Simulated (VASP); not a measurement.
# KSnTeCl (P4mm) in VASP: single point with PBE

Aim: the single point of KSnTeCl with PBE.

All numbers are computed with VASP 6.6.1; they aren't measurements. Logs are shortened: lines on timing, memory, paths and dates and some standing lists are left out, and cuts for length are marked.

## Step 1: The cell of the first run

The typed cell holds 8 atoms: a = 4.522 Å, b = 4.522 Å, c = 12.780 Å, α = 90.00°, β = 90.00°, γ = 90.00°.

## Step 2: Single point, PBE

The input, INCAR:

```
SYSTEM = KSnTeCl
PREC     = Accurate       ! precision mode
ENCUT    = 400            ! plane-wave cutoff, eV
EDIFF    = 1E-6           ! SCF threshold, eV
ISMEAR   = 0              ! smearing method
SIGMA    = 0.05           ! smearing width, eV
LREAL    = .FALSE.        ! projectors in reciprocal space
LASPH    = .TRUE.         ! aspherical terms in the spheres
NELM     = 120            ! most SCF steps
ALGO     = Normal         ! electronic algorithm
ISIF     = 2              ! what is computed and relaxed
LWAVE    = .FALSE.        ! write WAVECAR
LCHARG   = .TRUE.         ! write CHGCAR
GGA      = PE             ! functional
LELF     = .TRUE.         ! ELF
LVHAR    = .TRUE.       
NBANDS   = 46             ! bands
GGA_COMPAT= .FALSE.
```

The input, KPOINTS:

```
Automatic mesh
0
G
  6 6 2
  0 0 0
```

The input, POSCAR:

```
KSnTeCl
1.0
    4.5223808462      0.0000000000      0.0000000000
    0.0000000000      4.5223808462      0.0000000000
    0.0000000000      0.0000000000     12.7795878184
K Cl Sn Te
2 2 2 2
Direct
    0.0000000000      0.0000000000      0.0089463052
    0.5000000000      0.5000000000      0.2394038781
    0.5000000000      0.5000000000     -0.0001196316
    0.0000000000      0.0000000000      0.2486649105
    0.0000000000      0.0000000000      0.5089022320
    0.5000000000      0.5000000000      0.7394121493
    0.5000000000      0.5000000000      0.5060551996
    0.0000000000      0.0000000000      0.7422951322
```

Potentials or basis: VASP PAW PBE potentials, release 64 (K_sv, Cl, Sn_d, Te).

Command:

```sh
$ cat potpaw_PBE.64/K_sv/POTCAR potpaw_PBE.64/Cl/POTCAR potpaw_PBE.64/Sn_d/POTCAR potpaw_PBE.64/Te/POTCAR > POTCAR
$ mpirun -np 1 vasp_std > vasp.out
```

OUTCAR:

```text
SYSTEM = KSnTeCl
   PREC = Accurate
   ENCUT = 400
   EDIFF = 1E-6
   ISMEAR = 0
   LREAL = .FALSE.
   LASPH = .TRUE.
   NELM = 120
   ISIF = 2
   GGA = PE

 ion  position               nearest neighbor table
   1  0.000  0.000  0.009-   4 3.06   3 3.20   3 3.20   3 3.20   3 3.20   8 3.41
   2  0.500  0.500  0.239-   3 3.06   4 3.20   4 3.20   4 3.20   4 3.20   7 3.41
   3  0.500  0.500  1.000-   2 3.06   1 3.20   1 3.20   1 3.20   1 3.20
   4  0.000  0.000  0.249-   1 3.06   2 3.20   2 3.20   2 3.20   2 3.20
   5  0.000  0.000  0.509-   8 2.98   7 3.20   7 3.20   7 3.20   7 3.20
   6  0.500  0.500  0.739-   7 2.98   8 3.20   8 3.20   8 3.20   8 3.20
   7  0.500  0.500  0.506-   6 2.98   5 3.20   5 3.20   5 3.20   5 3.20   2 3.41
   8  0.000  0.000  0.742-   5 2.98   6 3.20   6 3.20   6 3.20   6 3.20   1 3.41

  LATTYP: Found a simple tetragonal cell.
 ALAT       =     4.5223808462
 C/A-ratio  =     2.8258539590

  Lattice vectors:

 A1 = (   4.5223808462,   0.0000000000,   0.0000000000)
 A2 = (   0.0000000000,   4.5223808462,   0.0000000000)
 A3 = (   0.0000000000,   0.0000000000,  12.7795878184)

Analysis of symmetry for initial positions (statically):
=====================================================================
 Subroutine PRICEL returns:
 Original cell was already a primitive cell.

 Routine SETGRP: Setting up the symmetry group for a
 simple tetragonal supercell.

 Subroutine GETGRP returns: Found  8 space group operations
 (whereof  8 operations were pure point group operations)
 out of a pool of 16 trial point group operations.

The static configuration has the point symmetry C_4v.

Analysis of symmetry for dynamics (positions and initial velocities):
=====================================================================
 Subroutine PRICEL returns:
 Original cell was already a primitive cell.

 Routine SETGRP: Setting up the symmetry group for a
 simple tetragonal supercell.

 Subroutine GETGRP returns: Found  8 space group operations
 (whereof  8 operations were pure point group operations)
 out of a pool of 16 trial point group operations.

The dynamic configuration has the point symmetry C_4v.

 Subroutine INISYM returns: Found  8 space group operations
 (whereof  8 operations are pure point group operations),
 and found     1 'primitive' translations

----------------------------------------------------------------------------------------

                                     Primitive cell

  volume of cell :     261.3672

  direct lattice vectors                    reciprocal lattice vectors
     4.522380846  0.000000000  0.000000000     0.221122465  0.000000000  0.000000000
     0.000000000  4.522380846  0.000000000     0.000000000  0.221122465  0.000000000
     0.000000000  0.000000000 12.779587818     0.000000000  0.000000000  0.078249785

  length of vectors
     4.522380846  4.522380846 12.779587818     0.221122465  0.221122465  0.078249785

  position of ions in fractional coordinates (direct lattice)
     0.000000000  0.000000000  0.008946305
     0.500000000  0.500000000  0.239403878
     0.500000000  0.500000000  0.999880368
     0.000000000  0.000000000  0.248664910
     0.000000000  0.000000000  0.508902232
     0.500000000  0.500000000  0.739412149
     0.500000000  0.500000000  0.506055200
     0.000000000  0.000000000  0.742295132

  ion indices of the primitive-cell ions
   primitive index   ion index
                 1           1
                 2           2
                 3           3
                 4           4
                 5           5
                 6           6
                 7           7
                 8           8

----------------------------------------------------------------------------------------

 KPOINTS: Automatic mesh

Automatic generation of k-mesh.
 Grid dimensions read from file:
 generate k-points for:    6    6    2

 Generating k-lattice:

  Cartesian coordinates                     Fractional coordinates (reciprocal lattice)
     0.036853744  0.000000000  0.000000000     0.166666667  0.000000000  0.000000000
     0.000000000  0.036853744  0.000000000     0.000000000  0.166666667  0.000000000
     0.000000000  0.000000000  0.039124893     0.000000000  0.000000000  0.500000000

  Length of vectors
     0.036853744  0.036853744  0.039124893

  Shift w.r.t. Gamma in fractional coordinates (k-lattice)
     0.000000000  0.000000000  0.000000000

 Subroutine IBZKPT returns following result:
 ===========================================

 Found     20 irreducible k-points:

 Following reciprocal coordinates:
            Coordinates               Weight
  0.000000  0.000000  0.000000      1.000000
  0.166667  0.000000  0.000000      4.000000
  0.333333  0.000000  0.000000      4.000000
  0.500000  0.000000  0.000000      2.000000
  0.166667  0.166667  0.000000      4.000000
  0.333333  0.166667  0.000000      8.000000
[... 12 lines left out ...]
  0.500000  0.333333  0.500000      4.000000
  0.500000  0.500000  0.500000      1.000000
   k-points           NKPTS =     20   k-points in BZ     NKDIM =     20   number of bands    NBANDS=     46
   number of dos      NEDOS =    301   number of ions     NIONS =      8
   total plane-waves  NPLWV =  75600
   dimension x,y,z NGX =    30 NGY =   30 NGZ =   84
   dimension x,y,z NGXF=    60 NGYF=   60 NGZF=  168
   ions per type =               2   2   2   2
   NGX,Y,Z   is equivalent  to a cutoff of  11.03, 11.03, 10.93 a.u.
   NGXF,Y,Z  is equivalent  to a cutoff of  22.06, 22.06, 21.85 a.u.
 SYSTEM =  KSnTeCl
   PREC   = accura    normal or accurate (medium, high low for compatibility)
   ISTART =      0    job   : 0-new  1-cont  2-samecut
   ICHARG =      2    charge: 1-file 2-atom 10-const
   ISPIN  =      1    spin polarized calculation?
   LNONCOLLINEAR =      F non collinear calculations
   LSORBIT =      F    spin-orbit coupling
   LASPH  =      T    aspherical Exc in radial PAW
   ENCUT  =  400.0 eV  29.40 Ry    5.42 a.u.   7.37  7.37 20.84*2*pi/ulx,y,z
   NELM   =    120;   NELMIN=  2; NELMDL= -5     # of ELM steps
   EDIFF  = 0.1E-05   stopping-criterion for ELM
   LREAL  =      F    real-space projection
   EDIFFG = 0.1E-04   stopping-criterion for IOM
   NSW    =      0    number of steps for IOM
   IBRION =     -1    ionic relax: 0-MD 1-quasi-New 2-CG
   NFREE  =      0    steps in history (QN), initial steepest desc. (CG)
   ISIF   =      2    stress and relaxation
   ISYM   =      2    0-nonsym 1-usesym 2-fastsym
   POTIM  = 0.5000    time-step for ionic-motion
   TEBEG  =    0.0;   TEEND  =   0.0 temperature during run
   PSTRESS=    0.0 pullay stress
   NELECT =      72.0000    total number of electrons
   NUPDOWN=      -1.0000    fix difference up-down
   EMIN   =  10.00;   EMAX   =-10.00  energy-range for DOS
   EFERMI =   0.00;   METHOD = LEGACY
   ISMEAR =     0;   SIGMA  =   0.05  broadening in eV -4-tet -1-fermi 0-gaus
   EFERMI_NEDOS =   21; number of points for ismear=-14 and -15
   IALGO  =     38    algorithm
   IMIX   =      4    mixing-type and parameters
     AMIX     =   0.40;   BMIX     =  1.00
     AMIX_MAG =   1.60;   BMIX_MAG =  1.00
  volume/ion in A,a.u.               =      32.67       220.47
  Fermi-wavevector in a.u.,A,eV,Ry     =   1.065210  2.012955 15.438159  1.134673
  Thomas-Fermi vector in A             =   2.200754
   LORBIT       =      0    0 simple, 1 ext, 2 COOP (PROOUT), +10 PAW based schemes
   GGA     = PE    functional components
   LHFCALC =     F    Hartree Fock is set to
   AEXX    =    0.0000 exact exchange contribution
   IVDW    =     0    specifies the selected vdW correction
   LEPSILON=     F    determine dielectric tensor
   LRPA    =     F    only Hartree local field effects (RPA)
 non-spin polarized calculation
 Gauss-broadening in eV      SIGMA  =   0.05
  energy-cutoff  :      400.00
  volume of cell :      261.37
 maximum number of plane-waves:      4801
 NGX is ok and might be reduce to    30
   NGX = 15   NGY = 15   NGZ = 41

 number of electron      71.9999998 magnetization

 Free energy of the ion-electron system (eV)
  ---------------------------------------------------
  ext. energy  EPLUGINS =         0.00000000
  ---------------------------------------------------
  free energy    TOTEN  =       -28.32068329 eV

  energy without entropy =      -28.32068329  energy(sigma->0) =      -28.32068329

 E-fermi :   3.5166     XC(G=0):  -8.3226

 val. band max:        3.1917138505   @ k =   0.3333   0.0000   0.0000
 cond. band min:       4.4482117528   @ k =   0.3333   0.1667   0.0000
 fundamental gap:      1.2564979022
 Fermi energy:         3.5166434463

 k-point     1 :       0.0000    0.0000    0.0000
  band No.  band energies     occupation
      1     -26.7228      2.00000
      2     -26.7137      2.00000
      3     -18.1151      2.00000
      4     -18.1026      2.00000
      5     -18.0933      2.00000
      6     -18.0933      2.00000
[... 38 lines left out ...]
     45       8.1237      0.00000
     46       8.2906      0.00000

 k-point     2 :       0.1667    0.0000    0.0000
  band No.  band energies     occupation
      1     -26.7215      2.00000
      2     -26.7136      2.00000
      3     -18.1134      2.00000
      4     -18.1027      2.00000
      5     -18.0933      2.00000
      6     -18.0932      2.00000
[... 38 lines left out ...]
     45       7.8575      0.00000
     46       8.1827      0.00000

 k-point     3 :       0.3333    0.0000    0.0000
  band No.  band energies     occupation
      1     -26.7184      2.00000
      2     -26.7138      2.00000
      3     -18.1097      2.00000
      4     -18.1036      2.00000
      5     -18.0934      2.00000
      6     -18.0930      2.00000
[... 822 lines left out ...]
     45       8.6957      0.00000
     46       8.6959      0.00000

 k-point    20 :       0.5000    0.5000    0.5000
  band No.  band energies     occupation
      1     -26.7135      2.00000
      2     -26.7124      2.00000
      3     -18.1067      2.00000
      4     -18.1066      2.00000
      5     -18.0960      2.00000
      6     -18.0960      2.00000
[... 38 lines left out ...]
     45       9.6760      0.00000
     46       9.6902      0.00000

------------------------ aborting loop because EDIFF is reached ----------------------------------------

  FORCE on cell =-STRESS in cart. coord.  units (eV):
  Direction    XX          YY          ZZ          XY          YZ          ZX
  --------------------------------------------------------------------------------------
  -------------------------------------------------------------------------------------
  Total        0.7212911      0.7212911      3.0382683      0.0000000      0.0000000      0.0000000
  in kB        4.4215041      4.4215041     18.6245413      0.0000000      0.0000000      0.0000000
  external PRESSURE =       9.1558499 kB  Pullay stress =       0.0000000 kB

 VOLUME and BASIS-vectors are now :
 -----------------------------------------------------------------------------
  energy-cutoff  :      400.00
  volume of cell :      261.37
      direct lattice vectors                 reciprocal lattice vectors
     4.522380846  0.000000000  0.000000000     0.221122465  0.000000000  0.000000000
     0.000000000  4.522380846  0.000000000     0.000000000  0.221122465  0.000000000
     0.000000000  0.000000000 12.779587818     0.000000000  0.000000000  0.078249785

 POSITION                                       TOTAL-FORCE (eV/Angst)
 -----------------------------------------------------------------------------------
      0.00000      0.00000      0.11433         0.000000      0.000000      0.003979
      2.26119      2.26119      3.05948         0.000000      0.000000     -0.000792
      2.26119      2.26119     12.77806         0.000000     -0.000000     -0.005483
      0.00000      0.00000      3.17784         0.000000      0.000000      0.002757
      0.00000      0.00000      6.50356        -0.000000     -0.000000     -0.005340
      2.26119      2.26119      9.44938         0.000000      0.000000      0.004504
      2.26119      2.26119      6.46718         0.000000     -0.000000     -0.001557
      0.00000      0.00000      9.48623         0.000000      0.000000      0.001934
 -----------------------------------------------------------------------------------
    total drift:                                0.000000      0.000000     -0.002212

  FREE ENERGIE OF THE ION-ELECTRON SYSTEM (eV)
  ---------------------------------------------------
  free  energy   TOTEN  =       -28.3206832927 eV

  energy  without entropy=      -28.3206832927  energy(sigma->0) =      -28.32068329
```

It took 2.9 min on 1 thread of Intel Xeon 8481C, shared host; peak memory 0.36 GiB.

Results:

```
Free energy            : -28.3207 eV
Pressure               : 0.9 GPa
Largest force          : 0.005 eV/Å
Band gap on the k mesh : 1.26 eV (least direct gap 1.37 eV)
```

Forces in eV/Å, atoms in the order of the input:
```
K    0.000  0.000  0.004
K    0.000  0.000 -0.001
Cl   0.000  0.000 -0.005
Cl   0.000  0.000  0.003
Sn   0.000  0.000 -0.005
Sn   0.000  0.000  0.005
Te   0.000  0.000 -0.002
Te   0.000  0.000  0.002
```

Caveat: spin-orbit coupling is left out, which moves the levels of the heavy elements.
